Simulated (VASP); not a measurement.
# Hf in VASP: further runs

Runs on Hf. Level: PBE. Tasks: electric field gradients.

Program: VASP 6.6.1. These are calculated values, not measurements. Logs are shortened: lines on timing, memory, paths and dates and some standing lists are left out, and cuts for length are marked.

## (1) The cell of the first run

Symmetry: Im-3m, No. 229, cubic system. Conventional cell: a = 3.475 Å, b = 3.475 Å, c = 3.475 Å, α = 90.00°, β = 90.00°, γ = 90.00°. Hf (site symmetry m-3m) has 14 Hf at 3.01 to 3.48 Å within 4.0 Å.

## (2) Electric field gradients, PBE (volume scaled by 0.9405)

INCAR reads:

```
PREC     = Accurate       # precision mode
ENCUT    = 520            # plane-wave cutoff, eV
EDIFF    = 1E-8           # SCF threshold, eV
ISMEAR   = -1             # smearing method
SIGMA    = 0.08           # smearing width, eV
LREAL    = F              # projectors in reciprocal space
LASPH    = T              # aspherical terms in the spheres
NELM     = 100            # most SCF steps
ALGO     = Normal         # electronic algorithm
ISIF     = 2              # what is computed and relaxed
LWAVE    = F              # write WAVECAR
LCHARG   = F              # write CHGCAR
GGA      = PE             # functional
LEFG     = T            
NBANDS   = 11             # bands
```

KPOINTS reads:

```
regular mesh
0
Gamma
  16 16 16
```

POSCAR reads:

```
Hf
1.0
   -1.7377007743      1.7377007743      1.7377007743
    1.7377007743     -1.7377007743      1.7377007743
    1.7377007743      1.7377007743     -1.7377007743
Hf
1
Direct
    0.0000000000      0.0000000000      0.0000000000
```

Potentials or basis: VASP PAW PBE potentials, release 64 (Hf_pv).

Launch:

```console
> cat potpaw_PBE.64/Hf_pv/POTCAR > POTCAR
> mpirun -np 1 vasp_std > vasp.out
```

OUTCAR:

```text
PREC = Accurate
   ENCUT = 520
   EDIFF = 1E-8
   ISMEAR = -1
   LREAL = F
   LASPH = T
   NELM = 100
   ISIF = 2
   GGA = PE

 ion  position               nearest neighbor table
   1  0.000  0.000  0.000-

  LATTYP: Found a body centered cubic cell.
 ALAT       =     3.4754015486

  Lattice vectors:

 A1 = (  -1.7377007743,   1.7377007743,   1.7377007743)
 A2 = (   1.7377007743,  -1.7377007743,   1.7377007743)
 A3 = (   1.7377007743,   1.7377007743,  -1.7377007743)

Analysis of symmetry for initial positions (statically):
=====================================================================
 Subroutine PRICEL returns:
 Original cell was already a primitive cell.

 Routine SETGRP: Setting up the symmetry group for a
 body centered cubic supercell.

 Subroutine GETGRP returns: Found 48 space group operations
[... 9 lines left out ...]

 Routine SETGRP: Setting up the symmetry group for a
 body centered cubic supercell.

 Subroutine GETGRP returns: Found 48 space group operations
[... 11 lines left out ...]
                                     Primitive cell

  volume of cell :      20.9887

  direct lattice vectors                    reciprocal lattice vectors
    -1.737700774  1.737700774  1.737700774     0.000000000  0.287736535  0.287736535
     1.737700774 -1.737700774  1.737700774     0.287736535  0.000000000  0.287736535
     1.737700774  1.737700774 -1.737700774     0.287736535  0.287736535  0.000000000

  length of vectors
     3.009786029  3.009786029  3.009786029     0.406920910  0.406920910  0.406920910

  position of ions in fractional coordinates (direct lattice)
     0.000000000  0.000000000  0.000000000

  ion indices of the primitive-cell ions
   primitive index   ion index
                 1           1

----------------------------------------------------------------------------------------

 KPOINTS: regular mesh

Automatic generation of k-mesh.
 Grid dimensions read from file:
 generate k-points for:   16   16   16

 Generating k-lattice:

  Cartesian coordinates                     Fractional coordinates (reciprocal lattice)
     0.000000000  0.017983533  0.017983533     0.062500000  0.000000000  0.000000000
     0.017983533  0.000000000  0.017983533     0.000000000  0.062500000  0.000000000
     0.017983533  0.017983533  0.000000000     0.000000000  0.000000000  0.062500000

  Length of vectors
     0.025432557  0.025432557  0.025432557

  Shift w.r.t. Gamma in fractional coordinates (k-lattice)
     0.000000000  0.000000000  0.000000000

 Subroutine IBZKPT returns following result:
 ===========================================

 Found    145 irreducible k-points:

 Following reciprocal coordinates:
            Coordinates               Weight
  0.000000  0.000000  0.000000      1.000000
  0.062500  0.000000  0.000000     12.000000
  0.125000  0.000000  0.000000     12.000000
  0.187500  0.000000  0.000000     12.000000
  0.250000  0.000000  0.000000     12.000000
  0.312500  0.000000  0.000000     12.000000
[... 16 lines left out ...]
  0.187500  0.187500  0.000000     24.000000
  0.250000  0.187500 -0.000000     48.000000
 [... further k-points ...]
   k-points           NKPTS =    145   k-points in BZ     NKDIM =    145   number of bands    NBANDS=     11
   number of dos      NEDOS =    301   number of ions     NIONS =      1
   total plane-waves  NPLWV =  13824
   dimension x,y,z NGX =    24 NGY =   24 NGZ =   24
   dimension x,y,z NGXF=    48 NGYF=   48 NGZF=   48
   ions per type =               1
   NGX,Y,Z   is equivalent  to a cutoff of  13.26, 13.26, 13.26 a.u.
   NGXF,Y,Z  is equivalent  to a cutoff of  26.51, 26.51, 26.51 a.u.
 SYSTEM =  unknown system
   PREC   = accura    normal or accurate (medium, high low for compatibility)
   ISTART =      0    job   : 0-new  1-cont  2-samecut
   ICHARG =      2    charge: 1-file 2-atom 10-const
   ISPIN  =      1    spin polarized calculation?
   LNONCOLLINEAR =      F non collinear calculations
   LSORBIT =      F    spin-orbit coupling
   LASPH  =      T    aspherical Exc in radial PAW
   ENCUT  =  520.0 eV  38.22 Ry    6.18 a.u.   5.60  5.60  5.60*2*pi/ulx,y,z
   NELM   =    100;   NELMIN=  2; NELMDL= -5     # of ELM steps
   EDIFF  = 0.1E-07   stopping-criterion for ELM
   LREAL  =      F    real-space projection
   EDIFFG = 0.1E-06   stopping-criterion for IOM
   NSW    =      0    number of steps for IOM
   IBRION =     -1    ionic relax: 0-MD 1-quasi-New 2-CG
   NFREE  =      0    steps in history (QN), initial steepest desc. (CG)
   ISIF   =      2    stress and relaxation
   ISYM   =      2    0-nonsym 1-usesym 2-fastsym
   POTIM  = 0.5000    time-step for ionic-motion
   TEBEG  =    0.0;   TEEND  =   0.0 temperature during run
   PSTRESS=    0.0 pullay stress
   NELECT =      10.0000    total number of electrons
   NUPDOWN=      -1.0000    fix difference up-down
   EMIN   =  10.00;   EMAX   =-10.00  energy-range for DOS
   EFERMI =   0.00;   METHOD = LEGACY
   ISMEAR =    -1;   SIGMA  =   0.08  broadening in eV -4-tet -1-fermi 0-gaus
   EFERMI_NEDOS =   21; number of points for ismear=-14 and -15
   IALGO  =     38    algorithm
   IMIX   =      4    mixing-type and parameters
     AMIX     =   0.40;   BMIX     =  1.00
     AMIX_MAG =   1.60;   BMIX_MAG =  1.00
  volume/ion in A,a.u.               =      20.99       141.64
  Fermi-wavevector in a.u.,A,eV,Ry     =   1.278635  2.416269 22.244258  1.634907
  Thomas-Fermi vector in A             =   2.411166
   LORBIT       =      0    0 simple, 1 ext, 2 COOP (PROOUT), +10 PAW based schemes
   GGA     = PE    functional components
   LHFCALC =     F    Hartree Fock is set to
   AEXX    =    0.0000 exact exchange contribution
   IVDW    =     0    specifies the selected vdW correction
   LEPSILON=     F    determine dielectric tensor
   LRPA    =     F    only Hartree local field effects (RPA)
 non-spin polarized calculation
  energy-cutoff  :      520.00
  volume of cell :       20.99
 maximum number of plane-waves:       586
   NGX = 11   NGY = 11   NGZ = 11

 number of electron      10.0000000 magnetization

 number of electron       9.9999999 magnetization

 Free energy of the ion-electron system (eV)
  ---------------------------------------------------
  ext. energy  EPLUGINS =         0.00000000
  ---------------------------------------------------
  free energy    TOTEN  =        -9.73933219 eV

  energy without entropy =       -9.70335160  energy(sigma->0) =       -9.72134189

 E-fermi :   5.0080     XC(G=0): -11.5759

 val. band max:        4.9692028487   @ k =   0.3125   0.2500   0.0000
 cond. band min:       5.0096713049   @ k =   0.2500   0.2500   0.0000
 fundamental gap:      0.0404684561
 Fermi energy:         5.0079981605

 k-point     1 :       0.0000    0.0000    0.0000
  band No.  band energies     occupation
      1     -24.5666      2.00000
      2     -24.5666      2.00000
      3     -24.5666      2.00000
      4      -2.2240      2.00000
      5       6.5940      0.00000
      6       6.5940      0.00000
      7       6.5940      0.00000
      8       9.5617      0.00000
      9       9.5617      0.00000
     10      18.6089      0.00000
     11      18.6089      0.00000

 k-point     2 :       0.0625    0.0000    0.0000
  band No.  band energies     occupation
      1     -24.6084      2.00000
      2     -24.5793      2.00000
      3     -24.5668      2.00000
      4      -2.0676      2.00000
      5       6.4812      0.00000
      6       6.5514      0.00000
      7       6.7483      0.00000
      8       9.3732      0.00000
      9       9.5582      0.00000
     10      18.5187      0.00000
     11      18.7641      0.00000

 k-point     3 :       0.1250    0.0000    0.0000
  band No.  band energies     occupation
      1     -24.7258      2.00000
      2     -24.6154      2.00000
      3     -24.5675      2.00000
      4      -1.6165      2.00000
      5       6.1798      0.00000
      6       6.3691      0.00000
      7       7.2062      0.00000
      8       9.0345      0.00000
      9       9.5620      0.00000
     10      18.5180      0.00000
     11      19.1380      0.00000
[... 267 lines left out ...]
 k-point    23 :       0.1875    0.1875    0.0000
  band No.  band energies     occupation
      1     -25.2616      2.00000
      2     -24.8096      2.00000
      3     -24.6402      2.00000
      4       1.0773      2.00000
      5       4.7626      1.91103
      6       5.1480      0.29593
      7       8.7048      0.00000
      8      10.3298      0.00000
      9      10.6664      0.00000
     10      17.9307      0.00000
     11      18.5423      0.00000

 k-point    24 :       0.2500    0.1875   -0.0000
  band No.  band energies     occupation
      1     -25.3616      2.00000
      2     -24.8941      2.00000
      3     -24.6535      2.00000
      4       1.8108      2.00000
      5       4.4865      1.99705
      6       5.0447      0.77438
      7       8.9447      0.00000
      8      10.3898      0.00000
      9      11.9417      0.00000
     10      16.7750      0.00000
     11      18.5279      0.00000

 [... further k-points ...]
[... 5 lines left out ...]
  --------------------------------------------------------------------------------------
  -------------------------------------------------------------------------------------
  Total        0.8408981      0.8408981      0.8408981     -0.0000000     -0.0000000      0.0000000
  in kB       64.1902375     64.1902375     64.1902375     -0.0000000     -0.0000000      0.0000000
  external PRESSURE =      64.1902375 kB  Pullay stress =       0.0000000 kB

 VOLUME and BASIS-vectors are now :
 -----------------------------------------------------------------------------
  energy-cutoff  :      520.00
  volume of cell :       20.99
      direct lattice vectors                 reciprocal lattice vectors
    -1.737700774  1.737700774  1.737700774     0.000000000  0.287736535  0.287736535
     1.737700774 -1.737700774  1.737700774     0.287736535  0.000000000  0.287736535
     1.737700774  1.737700774 -1.737700774     0.287736535  0.287736535  0.000000000

 POSITION                                       TOTAL-FORCE (eV/Angst)
 -----------------------------------------------------------------------------------
      0.00000      0.00000      0.00000        -0.000000      0.000000      0.000000
 -----------------------------------------------------------------------------------
    total drift:                               -0.000000      0.000000      0.000000

  FREE ENERGIE OF THE ION-ELECTRON SYSTEM (eV)
  ---------------------------------------------------
  free  energy   TOTEN  =        -9.7393321875 eV

  energy  without entropy=       -9.7033515985  energy(sigma->0) =       -9.72134189

 Electric field gradients (V/A^2)
---------------------------------------------------------------------
 ion       V_xx      V_yy      V_zz      V_xy      V_xz      V_yz
---------------------------------------------------------------------
   1       0.000    -0.000    -0.000    -0.000    -0.000    -0.000
---------------------------------------------------------------------

 Electric field gradients after diagonalization (V/A^2)
 (convention: |V_zz| > |V_xx| > |V_yy|)
----------------------------------------------------------------------
 ion       V_xx      V_yy      V_zz     asymmetry (V_yy - V_xx)/ V_zz
----------------------------------------------------------------------
   1       0.000     0.000    -0.000       0.000
----------------------------------------------------------------------

           NMR quadrupolar parameters

 Cq : quadrupolar parameter    Cq=e*Q*V_zz/h
 eta: asymmetry parameters     (V_yy - V_xx)/ V_zz
 Q  : nuclear electric quadrupole moment in mb (millibarn)
----------------------------------------------------------------------
 ion       Cq(MHz)       eta       Q (mb)
----------------------------------------------------------------------
   1      -0.000       0.000       1.000
----------------------------------------------------------------------
```

It took 19 s on 1 thread of Intel Xeon 6975P-C, shared host; peak memory 0.16 GiB.

Results:

* Free energy: -9.7393 eV
* Pressure: 6.4 GPa
* Band gap on the k mesh: zero (band 5 reaches 6.59 eV, above the bottom of band 6 at 4.22 eV)

Caveat: the cell differs from its parent crystal (volume scaled by 0.9405); without QUAD_EFG the Cq values of the log hold for a quadrupole moment of 1 mb, not for the nuclei; spin-orbit coupling is left out, which moves the levels of the heavy elements.

## (3) Electric field gradients, PBE

This run uses another cell than the first one, of 22.32 Å³/atom, 1.063 times its volume.

INCAR reads:

```
SYSTEM = Hf
PREC     = Accurate       ! precision mode
ENCUT    = 520            ! plane-wave cutoff, eV
EDIFF    = 1E-8           ! SCF threshold, eV
ISMEAR   = -1             ! smearing method
SIGMA    = 0.08           ! smearing width, eV
LREAL    = .FALSE.        ! projectors in reciprocal space
LASPH    = .TRUE.         ! aspherical terms in the spheres
NELM     = 80             ! most SCF steps
ALGO     = Normal         ! electronic algorithm
ISIF     = 2              ! what is computed and relaxed
LWAVE    = .FALSE.        ! write WAVECAR
LCHARG   = .FALSE.        ! write CHGCAR
GGA      = PE             ! functional
LEFG     = .TRUE.       
NBANDS   = 11             ! bands
```

KPOINTS reads:

```
Automatic mesh
0
G
  16 16 16
  0 0 0
```

POSCAR reads:

```
Hf
1.0
   -1.7735988343      1.7735988343      1.7735988343
    1.7735988343     -1.7735988343      1.7735988343
    1.7735988343      1.7735988343     -1.7735988343
Hf
1
Direct
    0.0000000000      0.0000000000      0.0000000000
```

Potentials or basis: VASP PAW PBE potentials, release 64 (Hf_pv).

Launch:

```console
> cat potpaw_PBE.64/Hf_pv/POTCAR > POTCAR
> mpirun -np 1 vasp_std > vasp.out
```

OUTCAR:

```text
SYSTEM = Hf
   PREC = Accurate
   ENCUT = 520
   EDIFF = 1E-8
   ISMEAR = -1
   LREAL = .FALSE.
   LASPH = .TRUE.
   NELM = 80
   ISIF = 2
   GGA = PE

 ion  position               nearest neighbor table
   1  0.000  0.000  0.000-

  LATTYP: Found a body centered cubic cell.
 ALAT       =     3.5471976686

  Lattice vectors:

 A1 = (  -1.7735988343,   1.7735988343,   1.7735988343)
 A2 = (   1.7735988343,  -1.7735988343,   1.7735988343)
 A3 = (   1.7735988343,   1.7735988343,  -1.7735988343)

Analysis of symmetry for initial positions (statically):
=====================================================================
 Subroutine PRICEL returns:
 Original cell was already a primitive cell.

 Routine SETGRP: Setting up the symmetry group for a
 body centered cubic supercell.

 Subroutine GETGRP returns: Found 48 space group operations
[... 9 lines left out ...]

 Routine SETGRP: Setting up the symmetry group for a
 body centered cubic supercell.

 Subroutine GETGRP returns: Found 48 space group operations
[... 11 lines left out ...]
                                     Primitive cell

  volume of cell :      22.3165

  direct lattice vectors                    reciprocal lattice vectors
    -1.773598834  1.773598834  1.773598834     0.000000000  0.281912680  0.281912680
     1.773598834 -1.773598834  1.773598834     0.281912680  0.000000000  0.281912680
     1.773598834  1.773598834 -1.773598834     0.281912680  0.281912680  0.000000000

  length of vectors
     3.071963293  3.071963293  3.071963293     0.398684735  0.398684735  0.398684735

  position of ions in fractional coordinates (direct lattice)
     0.000000000  0.000000000  0.000000000

  ion indices of the primitive-cell ions
   primitive index   ion index
                 1           1

[... 128 lines left out ...]
      2     -25.2310      2.00000
      3     -25.2310      2.00000
      4      -2.4525      2.00000
      5       6.1244      0.00000
      6       6.1244      0.00000
      7       6.1244      0.00000
      8       8.9115      0.00000
      9       8.9115      0.00000
     10      17.8890      0.00000
     11      17.8890      0.00000
[... 309 lines left out ...]
 k-point    24 :       0.2500    0.1875    0.0000
  band No.  band energies     occupation
      1     -25.8786      2.00000
      2     -25.4983      2.00000
      3     -25.3014      2.00000
      4       1.4266      2.00000
      5       4.1346      1.99315
      6       4.6349      0.71753
      7       8.3293      0.00000
      8       9.6363      0.00000
      9      11.0639      0.00000
     10      15.6167      0.00000
     11      17.8726      0.00000

 [... further k-points ...]
[... 5 lines left out ...]
  --------------------------------------------------------------------------------------
  -------------------------------------------------------------------------------------
  Total       -0.0470724     -0.0470724     -0.0470724      0.0000000     -0.0000000     -0.0000000
  in kB       -3.3794836     -3.3794836     -3.3794836      0.0000000     -0.0000000     -0.0000000
  external PRESSURE =      -3.3794836 kB  Pullay stress =       0.0000000 kB

 VOLUME and BASIS-vectors are now :
 -----------------------------------------------------------------------------
  energy-cutoff  :      520.00
  volume of cell :       22.32
      direct lattice vectors                 reciprocal lattice vectors
    -1.773598834  1.773598834  1.773598834     0.000000000  0.281912680  0.281912680
     1.773598834 -1.773598834  1.773598834     0.281912680  0.000000000  0.281912680
     1.773598834  1.773598834 -1.773598834     0.281912680  0.281912680  0.000000000

 POSITION                                       TOTAL-FORCE (eV/Angst)
 -----------------------------------------------------------------------------------
      0.00000      0.00000      0.00000        -0.000000      0.000000      0.000000
 -----------------------------------------------------------------------------------
    total drift:                                0.000000      0.000000      0.000000

  FREE ENERGIE OF THE ION-ELECTRON SYSTEM (eV)
  ---------------------------------------------------
  free  energy   TOTEN  =        -9.7635353713 eV

  energy  without entropy=       -9.7234646402  energy(sigma->0) =       -9.74350001

 Electric field gradients (V/A^2)
---------------------------------------------------------------------
 ion       V_xx      V_yy      V_zz      V_xy      V_xz      V_yz
---------------------------------------------------------------------
   1      -0.000     0.000     0.000    -0.000    -0.000    -0.000
---------------------------------------------------------------------

 Electric field gradients after diagonalization (V/A^2)
 (convention: |V_zz| > |V_xx| > |V_yy|)
----------------------------------------------------------------------
 ion       V_xx      V_yy      V_zz     asymmetry (V_yy - V_xx)/ V_zz
----------------------------------------------------------------------
   1       0.000     0.000    -0.001       0.000
----------------------------------------------------------------------

           NMR quadrupolar parameters

 Cq : quadrupolar parameter    Cq=e*Q*V_zz/h
 eta: asymmetry parameters     (V_yy - V_xx)/ V_zz
 Q  : nuclear electric quadrupole moment in mb (millibarn)
----------------------------------------------------------------------
 ion       Cq(MHz)       eta       Q (mb)
----------------------------------------------------------------------
   1      -0.000       0.000       1.000
----------------------------------------------------------------------
```

stdout:

```text
POSCAR found type information on POSCAR Hf
 POSCAR found :  1 types and       1 ions
 scaLAPACK will be used
 LDA part: xc-table for (Slater+PW92), standard interpolation
 POSCAR, INCAR and KPOINTS ok, starting setup
 FFT: planning ... GRIDC
 FFT: planning ... GRID_SOFT
 FFT: planning ... GRID
 WAVECAR not read
 entering main loop
ion   1
```

It took 23 s on 1 thread of Intel Xeon 6975P-C, shared host; peak memory 0.16 GiB.

What came out:

| Property | Result |
| --- | --- |
| Free energy | -9.7635 eV |
| Pressure | -0.3 GPa |
| Band gap on the k mesh | zero (band 5 reaches 6.12 eV, above the bottom of band 6 at 3.85 eV) |

Caveat: without QUAD_EFG the Cq values of the log hold for a quadrupole moment of 1 mb, not for the nuclei; spin-orbit coupling is left out, which moves the levels of the heavy elements.

[end of part 1 of 3]
